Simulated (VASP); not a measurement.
Set up this calculation in VASP 6.6.1, as the native input.

```yaml
Task: single point
Functional: PBE
Potentials_or_basis: VASP PAW PBE potentials, release 64 (Pt, Se)
Cutoff: 520 eV
k_mesh: 12 × 12 × 1
Occupations: fermi-dirac, width 0.02 eV
Spin: no spin polarisation
Dipole_correction: yes
Further_INCAR_settings: ALGO = Normal; EDIFF = 1e-06; NBANDS = 18
```

The structure of PtSe2 lies in POSCAR:

```
PtSe2
1.0
    3.7213001727      0.0000000000      0.0000000000
   -1.8606500863      3.2227404847      0.0000000000
    0.0000000000      0.0000000000     30.0620632936
Pt Se
1 2
Direct
    0.0000000000      0.0000000000      0.2993806484
    0.3333333333      0.6666666667      0.3429034344
    0.6666666667      0.3333333333      0.2558578623
```

This cell differs from its parent crystal: strain +0.5%.

The input as run:

INCAR

```
ALGO = Normal
DIPOL = 0.5 0.5 0.299
EDIFF = 1E-6
ENCUT = 520
GGA = PE
IDIPOL = 3
ISIF = 2
ISMEAR = -1
LASPH = True
LCHARG = True
LDIPOL = True
LELF = True
LREAL = False
LVACPOTAV = True
LVHAR = True
LWAVE = False
NBANDS = 18
NELM = 80
PREC = Accurate
SIGMA = 0.02
```

KPOINTS

```
k-points
0
Gamma
  12 12 1
```

Potentials or basis: VASP PAW PBE potentials, release 64 (Pt, Se).

Command:

```bash
$ cat potpaw_PBE.64/Pt/POTCAR potpaw_PBE.64/Se/POTCAR > POTCAR
$ mpirun -np 1 vasp_std > vasp.out
```

Results of the run:

```json
{
 "Largest force": "0.168 eV/Å",
 "Band gap on the k mesh": "1.40 eV, indirect (least direct gap 1.63 eV)",
 "Ionisation potential of the upper face": "5.70 eV"
}
```

Caveat: the cell differs from its parent crystal (strain +0.5%); spin-orbit coupling is left out, which moves the levels of the heavy elements.

It took 2.7 min on 1 thread of Intel(R) Xeon(R) Platinum 8259CL CPU @ 2.50GHz (Skylake/Cascade Lake), on a shared host, peak memory 0.5 GiB.
